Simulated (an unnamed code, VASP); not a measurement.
KBr in VASP and in the unnamed code

```
Br K
1.0
     4.04350    0.00000    0.00000
     0.00000    4.04350    0.00000
     0.00000    0.00000    4.04350
Br K
1 1
Direct
  0.50000 0.50000 0.50000
  0.00000 0.00000 0.00000
```

Alike in both runs: functional r2SCAN50; dispersion D3(BJ); k mesh 4 × 4 × 4; occupations gaussian, width 0.01 eV; no spin polarisation.

|  | VASP | unnamed code |
| --- | --- | --- |
| version | VASP 6.6.1 | unnamed code |
| potentials or method | VASP PAW PBE potentials, release 64 (Br, K_sv) | unnamed-code PAW |
| plane-wave cutoff (eV) | 520 | 500 |
| valence electrons in the cell | 16 | 16 |
| task | single point | band structure |

```csv
,VASP,unnamed code,unnamed code less VASP
gap on the k mesh at the Fermi level (eV),7.73,7.70,-0.032
least direct gap on the mesh (eV),8.04,8.01,-0.031
pressure (GPa),-2.0,-1.9,+0.12
```

VASP's potentials were made for PBE, not for r2SCAN50.

Cost of the runs:

- unnamed code: 75 s of wall time on 2 threads of an Arm Neoverse V1, started by `dft run input.yaml --threads 2 --pin off --max-ram 5632MiB --backend cpu --events-out ev --progress --plain --runs-dir out`.

Each time is that of a single run on a shared host, so it is rough. A time includes anything else that the run computed. The unnamed code was a development build.
